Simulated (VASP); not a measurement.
# ZnO (P6_3mc) in VASP: single point with LDA

Aim: the single point of ZnO with LDA.

Program: VASP 6.6.1. These are calculated values, not measurements. Logs are shortened: lines on timing, memory, paths and dates and some standing lists are left out, and cuts for length are marked.

## 1. The cell of the first run

The structure is hexagonal, space group P6_3mc (No. 186). The conventional cell has a = 3.235 Å, b = 3.235 Å, c = 5.211 Å, α = 90.00°, β = 90.00°, γ = 120.00°. Zn (site symmetry 3m) has 4 O at 1.97 to 1.98 Å within 2.6 Å. O (site symmetry 3m) has 4 Zn at 1.97 to 1.98 Å within 2.6 Å.

## 2. Single point, LDA

INCAR

```
PREC = Accurate
ENCUT = 1340
EDIFF = 1E-6
ISMEAR = 0
SIGMA = 0.01
LREAL = False
LASPH = True
NELM = 120
ALGO = Normal
ISIF = 2
LWAVE = False
LCHARG = True
GGA = CA
LELF = True
LVHAR = True
NBANDS = 26
GGA_COMPAT = False
```

KPOINTS

```
Automatic mesh
0
Gamma
  12 12 6
```

POSCAR

```
ZnO
1.0
    3.2353522132      0.0000000000      0.0000000000
   -1.6176761066      2.8018972068      0.0000000000
    0.0000000000      0.0000000000      5.2109131292
Zn O
2 2
Direct
    0.3333333333      0.6666666667      0.4996551084
    0.6666666667      0.3333333333     -0.0003448916
    0.6666666667      0.3333333333      0.3793548916
    0.3333333333      0.6666666667      0.8793548916
```

Potentials or basis: VASP PAW LDA potentials, release 64 (Zn, O_h).

Started as:

```console
cat potpaw_LDA.64/Zn/POTCAR potpaw_LDA.64/O_h/POTCAR > POTCAR
mpirun -np 1 vasp_std > vasp.out
```

OUTCAR:

```text
PREC = Accurate
   ENCUT = 1340
   EDIFF = 1E-6
   ISMEAR = 0
   LREAL = False
   LASPH = True
   NELM = 120
   ISIF = 2
   GGA = CA

 ion  position               nearest neighbor table
   1  0.333  0.667  0.500-   3 1.97   3 1.97   3 1.97   4 1.98
   2  0.667  0.333  1.000-   4 1.97   4 1.97   4 1.97   3 1.98
   3  0.667  0.333  0.379-   1 1.97   1 1.97   1 1.97   2 1.98
   4  0.333  0.667  0.879-   2 1.97   2 1.97   2 1.97   1 1.98

  LATTYP: Found a hexagonal cell.
 ALAT       =     3.2353522132
 C/A-ratio  =     1.6106169548

  Lattice vectors:

 A1 = (   3.2353522132,   0.0000000000,   0.0000000000)
 A2 = (  -1.6176761066,   2.8018972068,   0.0000000000)
 A3 = (   0.0000000000,   0.0000000000,   5.2109131292)

Analysis of symmetry for initial positions (statically):
=====================================================================
 Subroutine PRICEL returns:
 Original cell was already a primitive cell.

 Routine SETGRP: Setting up the symmetry group for a
 hexagonal supercell.

 Subroutine GETGRP returns: Found 12 space group operations
 (whereof  6 operations were pure point group operations)
 out of a pool of 24 trial point group operations.

The static configuration has the point symmetry C_3v.
 The point group associated with its full space group is C_6v.

Analysis of symmetry for dynamics (positions and initial velocities):
=====================================================================
 Subroutine PRICEL returns:
 Original cell was already a primitive cell.

 Routine SETGRP: Setting up the symmetry group for a
 hexagonal supercell.

 Subroutine GETGRP returns: Found 12 space group operations
 (whereof  6 operations were pure point group operations)
 out of a pool of 24 trial point group operations.

The dynamic configuration has the point symmetry C_3v.
 The point group associated with its full space group is C_6v.

 Subroutine INISYM returns: Found 12 space group operations
 (whereof  6 operations are pure point group operations),
 and found     1 'primitive' translations

----------------------------------------------------------------------------------------

                                     Primitive cell

  volume of cell :      47.2376

  direct lattice vectors                    reciprocal lattice vectors
     3.235352213  0.000000000  0.000000000     0.309085359  0.178450515  0.000000000
    -1.617676107  2.801897207  0.000000000     0.000000000  0.356901030  0.000000000
     0.000000000  0.000000000  5.210913129     0.000000000  0.000000000  0.191904945

  length of vectors
     3.235352213  3.235352213  5.210913129     0.356901030  0.356901030  0.191904945

  position of ions in fractional coordinates (direct lattice)
     0.333333333  0.666666667  0.499655108
     0.666666667  0.333333333  0.999655108
     0.666666667  0.333333333  0.379354892
     0.333333333  0.666666667  0.879354892

  ion indices of the primitive-cell ions
   primitive index   ion index
                 1           1
                 2           2
                 3           3
                 4           4

----------------------------------------------------------------------------------------

 KPOINTS: Automatic mesh

Automatic generation of k-mesh.
 Grid dimensions read from file:
 generate k-points for:   12   12    6

 Generating k-lattice:

  Cartesian coordinates                     Fractional coordinates (reciprocal lattice)
     0.025757113  0.014870876  0.000000000     0.083333333  0.000000000  0.000000000
     0.000000000  0.029741753  0.000000000     0.000000000  0.083333333  0.000000000
     0.000000000  0.000000000  0.031984158     0.000000000  0.000000000  0.166666667

  Length of vectors
     0.029741753  0.029741753  0.031984158

  Shift w.r.t. Gamma in fractional coordinates (k-lattice)
     0.000000000  0.000000000  0.000000000

 Subroutine IBZKPT returns following result:
 ===========================================

 Found     76 irreducible k-points:

 Following reciprocal coordinates:
            Coordinates               Weight
  0.000000  0.000000  0.000000      1.000000
  0.083333  0.000000  0.000000      6.000000
  0.166667  0.000000  0.000000      6.000000
  0.250000  0.000000  0.000000      6.000000
  0.333333  0.000000  0.000000      6.000000
  0.416667  0.000000  0.000000      6.000000
[... 16 lines left out ...]
  0.250000  0.000000  0.166667     12.000000
  0.333333  0.000000  0.166667     12.000000
 [... further k-points ...]
   k-points           NKPTS =     76   k-points in BZ     NKDIM =     76   number of bands    NBANDS=     26
   number of dos      NEDOS =    301   number of ions     NIONS =      4
   total plane-waves  NPLWV = 102400
   dimension x,y,z NGX =    40 NGY =   40 NGZ =   64
   dimension x,y,z NGXF=    80 NGYF=   80 NGZF=  128
   ions per type =               2   2
   NGX,Y,Z   is equivalent  to a cutoff of  20.55, 20.55, 20.42 a.u.
   NGXF,Y,Z  is equivalent  to a cutoff of  41.11, 41.11, 40.84 a.u.
 SYSTEM =  unknown system
   PREC   = accura    normal or accurate (medium, high low for compatibility)
   ISTART =      0    job   : 0-new  1-cont  2-samecut
   ICHARG =      2    charge: 1-file 2-atom 10-const
   ISPIN  =      1    spin polarized calculation?
   LNONCOLLINEAR =      F non collinear calculations
   LSORBIT =      F    spin-orbit coupling
   LASPH  =      T    aspherical Exc in radial PAW
   ENCUT  = 1340.0 eV  98.49 Ry    9.92 a.u.   9.66  9.66 15.55*2*pi/ulx,y,z
   NELM   =    120;   NELMIN=  2; NELMDL= -5     # of ELM steps
   EDIFF  = 0.1E-05   stopping-criterion for ELM
   LREAL  =      F    real-space projection
[... 7 lines left out ...]
   TEBEG  =    0.0;   TEEND  =   0.0 temperature during run
   PSTRESS=    0.0 pullay stress
   NELECT =      36.0000    total number of electrons
   NUPDOWN=      -1.0000    fix difference up-down
   EMIN   =  10.00;   EMAX   =-10.00  energy-range for DOS
   EFERMI =   0.00;   METHOD = LEGACY
   ISMEAR =     0;   SIGMA  =   0.01  broadening in eV -4-tet -1-fermi 0-gaus
   EFERMI_NEDOS =   21; number of points for ismear=-14 and -15
   IALGO  =     38    algorithm
   IMIX   =      4    mixing-type and parameters
     AMIX     =   0.40;   BMIX     =  1.00
     AMIX_MAG =   1.60;   BMIX_MAG =  1.00
  volume/ion in A,a.u.               =      11.81        79.69
  Fermi-wavevector in a.u.,A,eV,Ry     =   1.495362  2.825825 30.424107  2.236109
  Thomas-Fermi vector in A             =   2.607517
   LORBIT       =      0    0 simple, 1 ext, 2 COOP (PROOUT), +10 PAW based schemes
   GGA     = CA    functional components
   LHFCALC =     F    Hartree Fock is set to
   AEXX    =    0.0000 exact exchange contribution
   IVDW    =     0    specifies the selected vdW correction
   LEPSILON=     F    determine dielectric tensor
   LRPA    =     F    only Hartree local field effects (RPA)
 non-spin polarized calculation
 Gauss-broadening in eV      SIGMA  =   0.01
  energy-cutoff  :     1340.00
  volume of cell :       47.24
 maximum number of plane-waves:      5336
 NGX is ok and might be reduce to    40

 number of electron      36.0000001 magnetization

 Free energy of the ion-electron system (eV)
  ---------------------------------------------------
  ext. energy  EPLUGINS =         0.00000000
  ---------------------------------------------------
  free energy    TOTEN  =       -21.15196990 eV

  energy without entropy =      -21.15196990  energy(sigma->0) =      -21.15196990

 E-fermi :   1.3608     XC(G=0): -11.5085

 val. band max:        1.2792644639   @ k =   0.0000   0.0000   0.0000
 cond. band min:       2.0294430173   @ k =   0.0000   0.0000   0.0000
 fundamental gap:      0.7501785534
 Fermi energy:         1.3608311630

 k-point     1 :       0.0000    0.0000    0.0000
  band No.  band energies     occupation
      1     -16.5863      2.00000
      2     -15.8068      2.00000
      3      -4.5354      2.00000
      4      -4.5354      2.00000
      5      -4.4887      2.00000
      6      -4.4832      2.00000
[... 18 lines left out ...]
     25      15.2862      0.00000
     26      15.2862      0.00000

 k-point     2 :       0.0833    0.0000    0.0000
  band No.  band energies     occupation
      1     -16.5450      2.00000
      2     -15.7883      2.00000
      3      -4.5836      2.00000
      4      -4.5125      2.00000
      5      -4.4577      2.00000
      6      -4.4331      2.00000
[... 18 lines left out ...]
     25      15.2401      0.00000
     26      15.3818      0.00000

 k-point     3 :       0.1667    0.0000    0.0000
  band No.  band energies     occupation
      1     -16.4288      2.00000
      2     -15.7390      2.00000
      3      -4.6933      2.00000
      4      -4.4521      2.00000
      5      -4.4257      2.00000
      6      -4.3575      2.00000
[... 18 lines left out ...]
     25      15.1828      0.00000
     26      15.4834      0.00000

 k-point     4 :       0.2500    0.0000    0.0000
  band No.  band energies     occupation
      1     -16.2598      2.00000
      2     -15.6766      2.00000
      3      -4.8043      2.00000
      4      -4.4520      2.00000
      5      -4.3781      2.00000
      6      -4.2563      2.00000
[... 18 lines left out ...]
     25      14.4929      0.00000
     26      15.3453      0.00000
[... 496 lines left out ...]
      1     -16.3843      2.00000
      2     -15.7868      2.00000
      3      -4.7259      2.00000
      4      -4.5465      2.00000
      5      -4.4425      2.00000
      6      -4.3921      2.00000
[... 18 lines left out ...]
     25      14.3487      0.00000
     26      15.2689      0.00000

 k-point    23 :       0.2500    0.0000    0.1667
  band No.  band energies     occupation
      1     -16.2211      2.00000
      2     -15.7158      2.00000
      3      -4.8357      2.00000
      4      -4.5624      2.00000
      5      -4.3640      2.00000
      6      -4.2808      2.00000
[... 18 lines left out ...]
     25      14.4940      0.00000
     26      15.2118      0.00000

 k-point    24 :       0.3333    0.0000    0.1667
  band No.  band energies     occupation
      1     -16.0421      2.00000
      2     -15.6540      2.00000
      3      -4.8909      2.00000
      4      -4.5991      2.00000
      5      -4.2977      2.00000
      6      -4.1464      2.00000
[... 18 lines left out ...]
     25      14.5672      0.00000
     26      15.1679      0.00000

 [... further k-points ...]
[... 5 lines left out ...]
  --------------------------------------------------------------------------------------
  -------------------------------------------------------------------------------------
  Total       -1.5561029     -1.5561029     -1.4612504      0.0000000      0.0000000      0.0000000
  in kB      -52.7790180    -52.7790180    -49.5618641      0.0000000      0.0000000      0.0000000
  external PRESSURE =     -51.7066334 kB  Pullay stress =       0.0000000 kB

 VOLUME and BASIS-vectors are now :
 -----------------------------------------------------------------------------
  energy-cutoff  :     1340.00
  volume of cell :       47.24
      direct lattice vectors                 reciprocal lattice vectors
     3.235352213  0.000000000  0.000000000     0.309085359  0.178450515  0.000000000
    -1.617676107  2.801897207  0.000000000     0.000000000  0.356901030  0.000000000
     0.000000000  0.000000000  5.210913129     0.000000000  0.000000000  0.191904945

 POSITION                                       TOTAL-FORCE (eV/Angst)
 -----------------------------------------------------------------------------------
     -0.00000      1.86793      2.60366        -0.000000      0.000000      0.009564
      1.61768      0.93397      5.20912         0.000000     -0.000000      0.009564
      1.61768      0.93397      1.97679        -0.000000     -0.000000     -0.009564
     -0.00000      1.86793      4.58224         0.000000      0.000000     -0.009564
 -----------------------------------------------------------------------------------
    total drift:                                0.000000     -0.000000     -0.000107

  FREE ENERGIE OF THE ION-ELECTRON SYSTEM (eV)
  ---------------------------------------------------
  free  energy   TOTEN  =       -21.1519698976 eV

  energy  without entropy=      -21.1519698976  energy(sigma->0) =      -21.15196990
```

It took 5.7 min on 1 thread of Intel Xeon Platinum 8259CL at 2.50GHz (Skylake/Cascade Lake), shared host; peak memory 0.47 GiB.

Results:

```
Free energy            : -21.1520 eV
Pressure               : -5.2 GPa
Largest force          : 0.010 eV/Å
Band gap on the k mesh : 0.75 eV
```

Forces in eV/Å, atoms in the order of the input:
```
Zn   0.000  0.000  0.010
Zn   0.000  0.000  0.010
O    0.000  0.000 -0.010
O    0.000  0.000 -0.010
```

Levels at points of the mesh, in eV from the valence-band top:
| k point | band 14 | band 15 | band 16 | band 17 | band 18 | band 19 | band 20 | band 21 | band 22 | band 23 |
| --- | --- | --- | --- | --- | --- | --- | --- | --- | --- | --- |
| (0.00, 0.00, 0.00) | -0.81 | -0.81 | -0.09 | 0.00 | 0.00 | 0.75 | 5.13 | 8.10 | 12.73 | 12.73 |
| (0.50, 0.00, 0.00) | -3.63 | -2.89 | -2.32 | -1.32 | -0.86 | 5.71 | 6.72 | 7.44 | 8.42 | 10.46 |
| (0.00, 0.00, 0.50) | -2.28 | -0.40 | -0.40 | -0.40 | -0.40 | 3.40 | 3.40 | 9.91 | 9.91 | 13.02 |
| (0.50, 0.00, 0.50) | -3.84 | -1.54 | -1.54 | -1.40 | -1.40 | 5.58 | 5.58 | 8.34 | 8.34 | 11.13 |

Caveat: the cell stands under tension; semilocal functionals underestimate gaps, and a narrow one can read as zero. LDA gaps usually lie below the measured ones, often by a third to a half.
